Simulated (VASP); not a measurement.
A run of VASP 6.6.1 is set up as follows.

Contents of POSCAR:

```
MgO
1.0
    3.2882172281      0.0000000000      0.0000000000
   -1.6441086140      2.8476796527      0.0000000000
    0.0000000000      0.0000000000      4.8833352865
Mg O
2 2
Direct
    0.3333333333      0.6666666667     -0.0151480010
    0.6666666667      0.3333333333      0.4848519990
    0.3333333333      0.6666666667      0.3901480010
    0.6666666667      0.3333333333      0.8901480010
```

Contents of INCAR.step1:

```
PREC = Accurate ; ENCUT = 520
EDIFF = 1E-5 ; ISMEAR = 0
SIGMA = 0.01 ; LREAL = False
LASPH = True ; NELM = 80
ALGO = Normal ; ISIF = 2
LWAVE = True ; LCHARG = False
NBANDS = 16 ; GGA = PE
```

File INCAR.step2:

```
PREC = Accurate ; ENCUT = 520
EDIFF = 1E-6 ; ISMEAR = 0
SIGMA = 0.01 ; LREAL = False
LASPH = True ; NELM = 80
ALGO = Normal ; ISIF = 2
LWAVE = False ; LCHARG = False
GGA = PE ; LHFCALC = True
HFSCREEN = 0.2079 ; PRECFOCK = Normal
NBANDS = 16 ; ISTART = 1
```

The input KPOINTS:

```
regular mesh
0
Gamma
  6 6 4
```

Potentials or basis: VASP PAW PBE potentials, release 64 (Mg, O).

Run with:

```bash
$ cat potpaw_PBE.64/Mg/POTCAR potpaw_PBE.64/O/POTCAR > POTCAR
$ cp INCAR.step1 INCAR
$ mpirun -np 1 vasp_std > vasp.out
$ cp INCAR.step2 INCAR
$ mpirun -np 1 vasp_std > vasp.out
```

**Question.** What does it give for the band gap on the k mesh?

**Answer.** 5.18 eV.

**Question.** Predict the largest force.

**Answer.** 0.008 eV/Å.

**Question.** Predict the pressure.

**Answer.** 3.3 GPa.

Forces on the atoms (eV/Å):
```
Mg   0.000  0.000  0.008
Mg   0.000  0.000  0.008
O    0.000  0.000 -0.008
O    0.000  0.000 -0.008
```

Caveat: the cell differs from its parent crystal (uniaxial z strain -3.0%); the cell stands under pressure; the structure was generated, so it needn't be the stable form of MgO; the PAW data sets were made with another functional, which shifts forces and pressure a little.

Time and hardware: the HSE06 single point behind this (4 atoms in its input) took 15 min of wall time on one MPI rank of Intel Xeon 6975P-C (Granite Rapids). The host was shared with other jobs, which can slow a run.
